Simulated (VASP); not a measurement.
# WSe2 (P6_3/mmc) in VASP: a series of runs

Runs on WSe2. Level: PBE+D3(BJ). Tasks: single point, relaxation of cell and atoms.

Everything below comes from runs of VASP 6.6.1. Logs are shortened: lines on timing, memory, paths and dates and some standing lists are left out, and cuts for length are marked.

### 1 The cell of the first run

The structure is hexagonal, space group P6_3/mmc (No. 194). Conventional cell: a = 3.279 Å, b = 3.279 Å, c = 12.782 Å, α = 90.00°, β = 90.00°, γ = 120.00°. W (site symmetry -6m2) has 6 Se at 2.53 Å and 6 W at 3.28 Å within 3.3 Å. Se (site symmetry 3m) has 3 W at 2.53 Å and 7 Se at 3.28 to 3.37 Å within 3.4 Å.

### 2 Single point, PBE+D3(BJ)

Contents of INCAR:

```
SYSTEM = WSe2
ALGO = Normal
EDIFF = 1E-6
ENCUT = 500
GGA = PE
GGA_COMPAT = .False.
ISIF = 2
ISMEAR = 0
IVDW = 12
LASPH = .True.
LCHARG = .True.
LELF = .True.
LREAL = .False.
LVHAR = .True.
LWAVE = .False.
NBANDS = 35
NELM = 120
PREC = Accurate
SIGMA = 0.02
```

Contents of KPOINTS:

```
k-points
0
Gamma
  12 12 2
  0 0 0
```

Contents of POSCAR:

```
WSe2
1.0
    3.2790460478     -0.0000002851      0.0000000000
   -1.6395227770      2.8397373201      0.0000000000
    0.0000000000      0.0000000000     12.7822068565
W Se
2 4
Direct
    0.6666666667      0.3333333333      0.7500000000
    0.3333333333      0.6666666667      0.2500000000
    0.3333333333      0.6666666667      0.8817652496
    0.6666666667      0.3333333333      0.3817652496
    0.3333333333      0.6666666667      0.6182347504
    0.6666666667      0.3333333333      0.1182347504
```

Potentials or basis: VASP PAW PBE potentials, release 64 (W_sv, Se).

On the command line:

```console
> cat potpaw_PBE.64/W_sv/POTCAR potpaw_PBE.64/Se/POTCAR > POTCAR
> mpirun -np 1 vasp_std > vasp.out
```

OUTCAR:

```text
SYSTEM = WSe2
   EDIFF = 1E-6
   ENCUT = 500
   GGA = PE
   ISIF = 2
   ISMEAR = 0
   IVDW = 12
   LASPH = .True.
   LREAL = .False.
   NELM = 120
   PREC = Accurate
 IVDW          = 12

 ion  position               nearest neighbor table
   1  0.667  0.333  0.750-   3 2.53   5 2.53   3 2.53   5 2.53   3 2.53   5 2.53
   2  0.333  0.667  0.250-   4 2.53   6 2.53   4 2.53   6 2.53   4 2.53   6 2.53
   3  0.333  0.667  0.882-   1 2.53   1 2.53   1 2.53
   4  0.667  0.333  0.382-   2 2.53   2 2.53   2 2.53
   5  0.333  0.667  0.618-   1 2.53   1 2.53   1 2.53
   6  0.667  0.333  0.118-   2 2.53   2 2.53   2 2.53

  LATTYP: Found a hexagonal cell.
 ALAT       =     3.2790460478
 C/A-ratio  =     3.8981480193

  Lattice vectors:

 A1 = (   3.2790460478,  -0.0000002851,   0.0000000000)
 A2 = (  -1.6395227770,   2.8397373201,   0.0000000000)
 A3 = (   0.0000000000,   0.0000000000,  12.7822068565)

Analysis of symmetry for initial positions (statically):
=====================================================================
 Subroutine PRICEL returns:
 Original cell was already a primitive cell.

 Routine SETGRP: Setting up the symmetry group for a
 hexagonal supercell.

 Subroutine GETGRP returns: Found 24 space group operations
 (whereof 12 operations were pure point group operations)
 out of a pool of 24 trial point group operations.

The static configuration has the point symmetry D_3d.
 The point group associated with its full space group is D_6h.

Analysis of symmetry for dynamics (positions and initial velocities):
=====================================================================
 Subroutine PRICEL returns:
 Original cell was already a primitive cell.

 Routine SETGRP: Setting up the symmetry group for a
 hexagonal supercell.

 Subroutine GETGRP returns: Found 24 space group operations
 (whereof 12 operations were pure point group operations)
 out of a pool of 24 trial point group operations.

The dynamic configuration has the point symmetry D_3d.
 The point group associated with its full space group is D_6h.

 Subroutine INISYM returns: Found 24 space group operations
 (whereof 12 operations are pure point group operations),
 and found     1 'primitive' translations

----------------------------------------------------------------------------------------

                                     Primitive cell

  volume of cell :     119.0232

  direct lattice vectors                    reciprocal lattice vectors
     3.279046048 -0.000000285  0.000000000     0.304966760  0.176072606  0.000000000
    -1.639522777  2.839737320  0.000000000     0.000000031  0.352145265  0.000000000
     0.000000000  0.000000000 12.782206857     0.000000000  0.000000000  0.078233752

  length of vectors
     3.279046048  3.279046048 12.782206857     0.352145265  0.352145265  0.078233752

  position of ions in fractional coordinates (direct lattice)
     0.666666667  0.333333333  0.750000000
     0.333333333  0.666666667  0.250000000
     0.333333333  0.666666667  0.881765250
     0.666666667  0.333333333  0.381765250
     0.333333333  0.666666667  0.618234750
     0.666666667  0.333333333  0.118234750

  ion indices of the primitive-cell ions
   primitive index   ion index
                 1           1
                 2           2
                 3           3
                 4           4
                 5           5
                 6           6

----------------------------------------------------------------------------------------

 KPOINTS: k-points

Automatic generation of k-mesh.
 Grid dimensions read from file:
 generate k-points for:   12   12    2

 Generating k-lattice:

  Cartesian coordinates                     Fractional coordinates (reciprocal lattice)
     0.025413897  0.014672717  0.000000000     0.083333333  0.000000000  0.000000000
     0.000000003  0.029345439  0.000000000    -0.000000000  0.083333333  0.000000000
     0.000000000  0.000000000  0.039116876     0.000000000  0.000000000  0.500000000

  Length of vectors
     0.029345439  0.029345439  0.039116876

  Shift w.r.t. Gamma in fractional coordinates (k-lattice)
     0.000000000  0.000000000  0.000000000

 Subroutine IBZKPT returns following result:
 ===========================================

 Found     38 irreducible k-points:

 Following reciprocal coordinates:
            Coordinates               Weight
  0.000000  0.000000  0.000000      1.000000
  0.083333 -0.000000  0.000000      6.000000
  0.166667  0.000000  0.000000      6.000000
  0.250000  0.000000  0.000000      6.000000
  0.333333  0.000000  0.000000      6.000000
  0.416667  0.000000  0.000000      6.000000
[... 16 lines left out ...]
  0.250000  0.000000  0.500000      6.000000
  0.333333  0.000000  0.500000      6.000000
 [... further k-points ...]
   k-points           NKPTS =     38   k-points in BZ     NKDIM =     38   number of bands    NBANDS=     35
   number of dos      NEDOS =    301   number of ions     NIONS =      6
   total plane-waves  NPLWV =  55296
   dimension x,y,z NGX =    24 NGY =   24 NGZ =   96
   dimension x,y,z NGXF=    48 NGYF=   48 NGZF=  192
   ions per type =               2   4
   NGX,Y,Z   is equivalent  to a cutoff of  12.17, 12.17, 12.49 a.u.
   NGXF,Y,Z  is equivalent  to a cutoff of  24.34, 24.34, 24.97 a.u.
 SYSTEM =  WSe2
   PREC   = accura    normal or accurate (medium, high low for compatibility)
   ISTART =      0    job   : 0-new  1-cont  2-samecut
   ICHARG =      2    charge: 1-file 2-atom 10-const
   ISPIN  =      1    spin polarized calculation?
   LNONCOLLINEAR =      F non collinear calculations
   LSORBIT =      F    spin-orbit coupling
   LASPH  =      T    aspherical Exc in radial PAW
   ENCUT  =  500.0 eV  36.75 Ry    6.06 a.u.   5.98  5.98 23.30*2*pi/ulx,y,z
   NELM   =    120;   NELMIN=  2; NELMDL= -5     # of ELM steps
   EDIFF  = 0.1E-05   stopping-criterion for ELM
   LREAL  =      F    real-space projection
   EDIFFG = 0.1E-04   stopping-criterion for IOM
   NSW    =      0    number of steps for IOM
   IBRION =     -1    ionic relax: 0-MD 1-quasi-New 2-CG
   NFREE  =      0    steps in history (QN), initial steepest desc. (CG)
   ISIF   =      2    stress and relaxation
   ISYM   =      2    0-nonsym 1-usesym 2-fastsym
   POTIM  = 0.5000    time-step for ionic-motion
   TEBEG  =    0.0;   TEEND  =   0.0 temperature during run
   PSTRESS=    0.0 pullay stress
   NELECT =      52.0000    total number of electrons
   NUPDOWN=      -1.0000    fix difference up-down
   EMIN   =  10.00;   EMAX   =-10.00  energy-range for DOS
   EFERMI =   0.00;   METHOD = LEGACY
   ISMEAR =     0;   SIGMA  =   0.02  broadening in eV -4-tet -1-fermi 0-gaus
   EFERMI_NEDOS =   21; number of points for ismear=-14 and -15
   IALGO  =     38    algorithm
   IMIX   =      4    mixing-type and parameters
     AMIX     =   0.40;   BMIX     =  1.00
     AMIX_MAG =   1.60;   BMIX_MAG =  1.00
  volume/ion in A,a.u.               =      19.84       133.87
  Fermi-wavevector in a.u.,A,eV,Ry     =   1.242221  2.347457 20.995319  1.543112
  Thomas-Fermi vector in A             =   2.376585
   LORBIT       =      0    0 simple, 1 ext, 2 COOP (PROOUT), +10 PAW based schemes
   GGA     = PE    functional components
   LHFCALC =     F    Hartree Fock is set to
   AEXX    =    0.0000 exact exchange contribution
   IVDW    =    12    specifies the selected vdW correction
   LEPSILON=     F    determine dielectric tensor
   LRPA    =     F    only Hartree local field effects (RPA)
 non-spin polarized calculation
 Gauss-broadening in eV      SIGMA  =   0.02
  energy-cutoff  :      500.00
  volume of cell :      119.02
 maximum number of plane-waves:      3066
 NGX is ok and might be reduce to    24

 number of electron      51.9999988 magnetization

 Free energy of the ion-electron system (eV)
  ---------------------------------------------------
  ext. energy  EPLUGINS =         0.00000000
  ---------------------------------------------------
  free energy    TOTEN  =       -43.07604441 eV

  energy without entropy =      -43.07604441  energy(sigma->0) =      -43.07604441

 E-fermi :   6.7302     XC(G=0): -10.9007

 val. band max:        6.5321074174   @ k =   0.0000   0.0000   0.0000
 cond. band min:       7.4198281497   @ k =   0.1667   0.1667   0.0000
 fundamental gap:      0.8877207324
 Fermi energy:         6.7302240201

 k-point     1 :       0.0000    0.0000    0.0000
  band No.  band energies     occupation
      1     -67.8130      2.00000
      2     -67.8130      2.00000
      3     -32.0637      2.00000
      4     -32.0637      2.00000
      5     -31.9267      2.00000
      6     -31.9267      2.00000
[... 27 lines left out ...]
     34       9.4723      0.00000
     35      11.0853      0.00000

 k-point     2 :       0.0833   -0.0000    0.0000
  band No.  band energies     occupation
      1     -67.8123      2.00000
      2     -67.8123      2.00000
      3     -32.0606      2.00000
      4     -32.0606      2.00000
      5     -31.9430      2.00000
      6     -31.9430      2.00000
[... 27 lines left out ...]
     34       9.4323      0.00000
     35      11.7062      0.00000

 k-point     3 :       0.1667    0.0000    0.0000
  band No.  band energies     occupation
      1     -67.8103      2.00000
      2     -67.8103      2.00000
      3     -32.0521      2.00000
      4     -32.0521      2.00000
      5     -31.9873      2.00000
      6     -31.9873      2.00000
[... 27 lines left out ...]
     34       9.8942      0.00000
     35      12.6277      0.00000
[... 723 lines left out ...]
 k-point    23 :       0.2500    0.0000    0.5000
  band No.  band energies     occupation
      1     -67.8076      2.00000
      2     -67.8076      2.00000
      3     -32.0473      2.00000
      4     -32.0473      2.00000
      5     -32.0405      2.00000
      6     -32.0405      2.00000
[... 27 lines left out ...]
     34      10.1833      0.00000
     35      12.8468      0.00000

 k-point    24 :       0.3333    0.0000    0.5000
  band No.  band energies     occupation
      1     -67.8049      2.00000
      2     -67.8049      2.00000
      3     -32.1066      2.00000
      4     -32.1066      2.00000
      5     -32.0289      2.00000
      6     -32.0289      2.00000
[... 27 lines left out ...]
     34      10.4392      0.00000
     35      12.0563      0.00000

 [... further k-points ...]

------------------------ aborting loop because EDIFF is reached ----------------------------------------

 Edisp (eV)   -2.85433

 E8    (eV) :    -1.2731

  FORCE on cell =-STRESS in cart. coord.  units (eV):
  Direction    XX          YY          ZZ          XY          YZ          ZX
  --------------------------------------------------------------------------------------
  -------------------------------------------------------------------------------------
  Total       0.20747     0.20747     0.31663    -0.00000     0.00000     0.00000
  in kB       2.79277     2.79277     4.26212    -0.00000     0.00000     0.00000
  external pressure =        3.28 kB  Pullay stress =        0.00 kB

 VOLUME and BASIS-vectors are now :
 -----------------------------------------------------------------------------
  energy-cutoff  :      500.00
  volume of cell :      119.02
      direct lattice vectors                 reciprocal lattice vectors
     3.279046048 -0.000000285  0.000000000     0.304966760  0.176072606  0.000000000
    -1.639522777  2.839737320  0.000000000     0.000000031  0.352145265  0.000000000
     0.000000000  0.000000000 12.782206857     0.000000000  0.000000000  0.078233752

 POSITION                                       TOTAL-FORCE (eV/Angst)
 -----------------------------------------------------------------------------------
      1.63952      0.94658      9.58666        -0.000000      0.000000     -0.000000
      0.00000      1.89316      3.19555         0.000000      0.000000     -0.000000
      0.00000      1.89316     11.27091        -0.000000     -0.000000      0.047440
      1.63952      0.94658      4.87980        -0.000000     -0.000000      0.047440
      0.00000      1.89316      7.90240         0.000000     -0.000000     -0.047440
      1.63952      0.94658      1.51130        -0.000000      0.000000     -0.047440
 -----------------------------------------------------------------------------------
    total drift:                               -0.000000      0.000000     -0.000000

  FREE ENERGIE OF THE ION-ELECTRON SYSTEM (eV)
  ---------------------------------------------------
  free  energy   TOTEN  =       -45.9303718137 eV

  energy  without entropy=      -45.9303718137  energy(sigma->0) =      -45.93037181
```

Wall time 3.4 min (1 thread of Oxide Virtual Turin-like, shared host); peak memory 0.27 GiB.

Results:

- Free energy: -45.9304 eV
- Pressure: 0.3 GPa
- Largest force: 0.047 eV/Å
- Band gap on the k mesh: 0.89 eV (least direct gap 1.56 eV)
- Dispersion energy per atom: -0.476 eV

Forces on the atoms (eV/Å):
```
W    0.000  0.000  0.000
W    0.000  0.000  0.000
Se   0.000  0.000  0.047
Se   0.000  0.000  0.047
Se   0.000  0.000 -0.047
Se   0.000  0.000 -0.047
```

Caveat: spin-orbit coupling is left out, which moves the levels of the heavy elements. A k mesh can miss the band edges.

### 3 Relaxation of cell and atoms, PBE+D3(BJ)

This run uses another cell than the first one, of 21.85 Å³/atom.

Contents of INCAR:

```
PREC = Accurate
ENCUT = 500
EDIFF = 1E-7
ISMEAR = 0
SIGMA = 0.02
LREAL = False
LASPH = True
NELM = 120
ALGO = Normal
ISIF = 3
LWAVE = False
LCHARG = False
GGA = PE
IVDW = 12
IBRION = 2
NSW = 70
EDIFFG = -0.02
GGA_COMPAT = False
NELMIN = 4
```

Contents of KPOINTS:

```
Automatic mesh
0
Gamma
  12 12 2
```

Contents of POSCAR:

```
WSe2
1.0
    3.3199330000      0.0000000000      0.0000000000
   -1.6599660000      2.8751460000      0.0000000000
    0.0000000000      0.0000000000     13.7371870000
W Se
2 4
Direct
    0.6666670000      0.3333330000      0.7500000000
    0.3333330000      0.6666670000      0.2500000000
    0.3333330000      0.6666670000      0.8710010000
    0.6666670000      0.3333330000      0.3710010000
    0.3333330000      0.6666670000      0.6289990000
    0.6666670000      0.3333330000      0.1289990000
```

Potentials or basis: VASP PAW PBE potentials, release 64 (W_sv, Se).

On the command line:

```console
> cat potpaw_PBE.64/W_sv/POTCAR potpaw_PBE.64/Se/POTCAR > POTCAR
> mpirun -np 1 vasp_std > vasp.out
```

It took 30 min on 1 thread of Oxide Virtual Turin-like, shared host; peak memory 0.29 GiB.

Results (log left out):

```
Free energy                           : -45.9329 eV
Relaxed volume                        : 19.86 Å³/atom
Relaxed cell                          : a = 3.280 Å, b = 3.280 Å, c = 12.788 Å, α = 90.00°, β = 90.00°, γ = 120.00°
Space group after relaxing (to 0.1 Å) : P6_3/mmc (No. 194)
Energy gained by relaxing             : 21.5 meV/atom
Ionic steps                           : 15
Pressure after relaxing               : 0.0 GPa
Largest force after relaxing          : 0.013 eV/Å
Band gap on the k mesh                : 0.89 eV (least direct gap 1.56 eV)
Dispersion energy per atom            : -0.475 eV
```

Forces on the atoms (eV/Å):
```
W    0.000  0.000  0.000
W    0.000  0.000  0.000
Se   0.000  0.000 -0.013
Se   0.000  0.000 -0.013
Se   0.000  0.000  0.013
Se   0.000  0.000  0.013
```

Step by step:
| step | energy change (eV) | largest force (eV/Å) | pressure (GPa) | volume (Å³) |
| --- | --- | --- | --- | --- |
| 1 | 0.0000 | 0.2972 | -1.34 | 131.13 |
| 2 | -0.0301 | 0.3428 | 0.73 | 127.69 |
| 3 | -0.0301 | 0.3432 | 0.75 | 127.66 |
| 4 | -0.0374 | 0.1225 | -1.35 | 127.64 |
| 5 | -0.0405 | 0.0388 | -0.62 | 127.65 |
| 6 | -0.0617 | 0.0425 | -0.56 | 126.28 |
| 7 | -0.1126 | 0.0629 | -0.11 | 122.16 |
| 8 | -0.0645 | 0.0525 | 2.46 | 113.90 |
| 9 | -0.1237 | 0.1705 | 0.78 | 120.00 |
| 10 | -0.1252 | 0.1656 | 1.11 | 118.53 |
| 11 | -0.1193 | 0.2323 | -1.17 | 118.63 |
| 12 | -0.1277 | 0.0240 | 0.29 | 118.57 |
| 13 | -0.1277 | 0.0210 | 0.27 | 118.57 |
| 14 | -0.1285 | 0.0025 | 0.11 | 118.90 |
| 15 | -0.1287 | 0.0128 | -0.03 | 119.18 |

Final structure:
```yaml
crystal:
  lattice:
    - [3.28047, 0.00000, 0.00000]
    - [-1.64023, 2.84097, 0.00000]
    - [0.00000, 0.00000, 12.78755]
  atoms:
    - { symbol: W, position: [0.66667, 0.33333, 0.75000] }
    - { symbol: W, position: [0.33333, 0.66667, 0.25000] }
    - { symbol: Se, position: [0.33333, 0.66667, 0.88193] }
    - { symbol: Se, position: [0.66667, 0.33333, 0.38193] }
    - { symbol: Se, position: [0.33333, 0.66667, 0.61807] }
    - { symbol: Se, position: [0.66667, 0.33333, 0.11807] }
```

Levels at points of the mesh, in eV from the valence-band top:
```
           k point  band 23  band 24  band 25  band 26  band 27  band 28  band 29  band 30
(0.00, 0.00, 0.00)    -1.45    -1.20    -0.95     0.00     2.62     2.62     2.67     2.69
(0.50, 0.00, 0.00)    -1.49    -1.37    -1.30    -1.05     2.15     2.20     2.27     2.69
(0.00, 0.00, 0.50)    -1.48    -1.48    -0.20    -0.20     2.62     2.62     2.62     2.62
(0.50, 0.00, 0.50)    -1.37    -1.37    -1.21    -1.21     2.17     2.17     2.51     2.51
```

Caveat: spin-orbit coupling is left out, which moves the levels of the heavy elements. A k mesh can miss the band edges.
